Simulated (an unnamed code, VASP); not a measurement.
# MgZnO4 in VASP and in the unnamed code

```
CELL_PARAMETERS angstrom
2.89283 0.00000 0.00000
0.00000 2.89283 0.00000
0.00000 0.00000 8.76365
ATOMIC_POSITIONS crystal
Mg 0.00000 0.00000 0.00000
Zn 0.50000 0.50000 0.50000
O 0.00000 0.00000 0.59163
O 0.50000 0.50000 0.08897
O 0.50000 0.50000 0.91103
O 0.00000 0.00000 0.40837
```

Change from the starting cell: species swapped into the PrDyC4 type (P4/mmm, No. 123).

Alike in both runs: task relaxation of cell and atoms; functional PBE; k mesh 10 × 10 × 4; occupations gaussian, width 0.02 eV; no spin polarisation.

```csv
,VASP,unnamed code
version,VASP 6.6.1,unnamed code
potentials or method,"VASP PAW PBE potentials, release 64 (Mg, Zn, O)","scalar-relativistic, plane waves, PAW"
plane-wave cutoff (eV),600,420
valence electrons in the cell,38,46
```

```tsv
	VASP	unnamed code	unnamed code less VASP
gap on the k mesh at the Fermi level, each at its own relaxed structure (eV)	0.90	0.90	+0.004
relaxed volume (Å³/atom)	12.23	12.70	+0.476
relaxed length of the cell vector where the two differ most in proportion (Å)	8.773	9.115	+0.3421
```

VASP's potentials hold 38 valence electrons a cell and the unnamed code's 46, so a difference there can come from the potentials and not from the codes.

Run times:

- unnamed code: 105 s of wall time on 1 thread of an Intel Xeon Platinum 8488C (Sapphire Rapids), started by `dft run input.yaml --threads 1 --pin off --max-ram 2560MiB --backend cpu --events-out ev --progress --plain --runs-dir out`.

Each time is that of a single run on a shared host, so it is rough. The unnamed code's time covers its whole relaxation, of 13 steps. The unnamed code was a development build.
